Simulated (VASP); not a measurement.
Wanted: the native input for a VASP 6.6.1 run.

* Task: single point
* Functional: r2SCAN
* Potentials or basis: VASP PAW PBE potentials, release 64 (W_sv)
* Cutoff: 520 eV
* k mesh: 1 × 1 × 1
* Occupations: gaussian, width 0.005 eV
* Spin: collinear spin
* Starting moments: [4.0] μB
* Dipole correction: no
* Further INCAR settings: ALGO = Normal; EDIFF = 1e-06; NBANDS = 17; ISYM = 0

System: W, in a box.

```
CELL_PARAMETERS angstrom
15.00000 0.00000 0.00000
0.00000 15.50000 0.00000
0.00000 0.00000 16.00000
ATOMIC_POSITIONS crystal
W 0.50000 0.50000 0.50000
```

These files were run (other wordings do the same):

POSCAR

```
W
1.0
   15.0000000000      0.0000000000      0.0000000000
    0.0000000000     15.5000000000      0.0000000000
    0.0000000000      0.0000000000     16.0000000000
W
1
Direct
    0.5000000000      0.5000000000      0.5000000000
```

INCAR.step1

```
SYSTEM = W
PREC = Accurate ; ENCUT = 520
ISMEAR = 0 ; SIGMA = 0.005
LREAL = .False. ; LASPH = .True.
NELM = 150 ; ISPIN = 2
MAGMOM = 4 ; LMAXMIX = 4
ISYM = 0 ; NBANDS = 17
GGA = PE ; ALGO = Normal
EDIFF = 1E-4 ; LWAVE = .True.
LCHARG = .False.
```

INCAR.step2

```
SYSTEM = W
PREC = Accurate ; ENCUT = 520
EDIFF = 1E-6 ; ISMEAR = 0
SIGMA = 0.005 ; LREAL = .False.
LASPH = .True. ; NELM = 150
ALGO = Normal ; ISIF = 2
LWAVE = .False. ; LCHARG = .False.
ISPIN = 2 ; MAGMOM = 4
LORBIT = 11 ; LMAXMIX = 4
METAGGA = R2SCAN ; LMIXTAU = .True.
ISYM = 0 ; NBANDS = 17
ISTART = 1
```

KPOINTS

```
regular mesh
0
Gamma
  1 1 1
  0 0 0
```

Potentials or basis: VASP PAW PBE potentials, release 64 (W_sv).

Command:

```console
$ cat potpaw_PBE.64/W_sv/POTCAR > POTCAR
$ cp INCAR.step1 INCAR
$ mpirun -np 1 vasp_gam > vasp.out
$ cp INCAR.step2 INCAR
$ mpirun -np 1 vasp_gam > vasp.out
```

Results of the run:

```json
{
  "Gap between the frontier levels": "2.81 eV",
  "Net moment": "6.00 μB per cell",
  "Site moments": "W +3.96 μB",
  "Valence electrons inside the program's atomic spheres": "W 11.89"
}
```

Caveat: spin-orbit coupling is left out, which moves the levels of the heavy elements.

It took 37 min on 1 thread of Intel(R) Xeon(R) Platinum 8488C (Sapphire Rapids), with other jobs on the host, peak memory 4.5 GiB.
